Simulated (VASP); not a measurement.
A run of VASP 6.6.1 is set up as follows.

The input INCAR:

```
SYSTEM = TaS2
PREC     = Accurate       ! precision mode
ENCUT    = 400            ! plane-wave cutoff, eV
EDIFF    = 1E-6           ! SCF threshold, eV
ISMEAR   = 0              ! smearing method
SIGMA    = 0.04           ! smearing width, eV
LREAL    = .False.        ! projectors in reciprocal space
LASPH    = .True.         ! aspherical terms in the spheres
NELM     = 120            ! most SCF steps
ALGO     = Normal         ! electronic algorithm
ISIF     = 2              ! what is computed and relaxed
LWAVE    = .False.        ! write WAVECAR
LCHARG   = .False.        ! write CHGCAR
LDIPOL   = .True.       
IDIPOL   = 3            
DIPOL    = 0.5 0.5 0.376
GGA      = PS             ! functional
NBANDS   = 18             ! bands
GGA_COMPAT= .False.      
NELMDL   = -8
```

KPOINTS

```
Automatic mesh
0
Gamma
  12 12 1
  0 0 0
```

File POSCAR:

```
TaS2
1.0
    3.2356025453      0.0000000000      0.0000000000
   -1.6178012726      2.8021140008      0.0000000000
    0.0000000000      0.0000000000     24.5200000000
S Ta
2 1
Direct
    0.6666666667      0.3333333333      0.3120796020
    0.6666666667      0.3333333333      0.4406759338
    0.3333333333      0.6666666667      0.3765068420
```

Potentials or basis: VASP PAW PBE potentials, release 64 (S, Ta_pv).

Run with:

```sh
$ cat potpaw_PBE.64/S/POTCAR potpaw_PBE.64/Ta_pv/POTCAR > POTCAR
$ mpirun -np 1 vasp_std > vasp.out
```

Question: Estimate the largest force.

Answer: 0.081 eV/Å.

Forces on the atoms (eV/Å):
```
S    0.000  0.000  0.001
S    0.000  0.000  0.080
Ta   0.000  0.000 -0.081
```

Caveat: the PAW data sets were made with another functional, which shifts forces and pressure a little.

Run time: the PBEsol single point behind this (3 atoms in its input) took 69 s on one MPI rank of Intel Xeon Platinum 8488C (Sapphire Rapids). The host was shared with other jobs, which can slow a run.
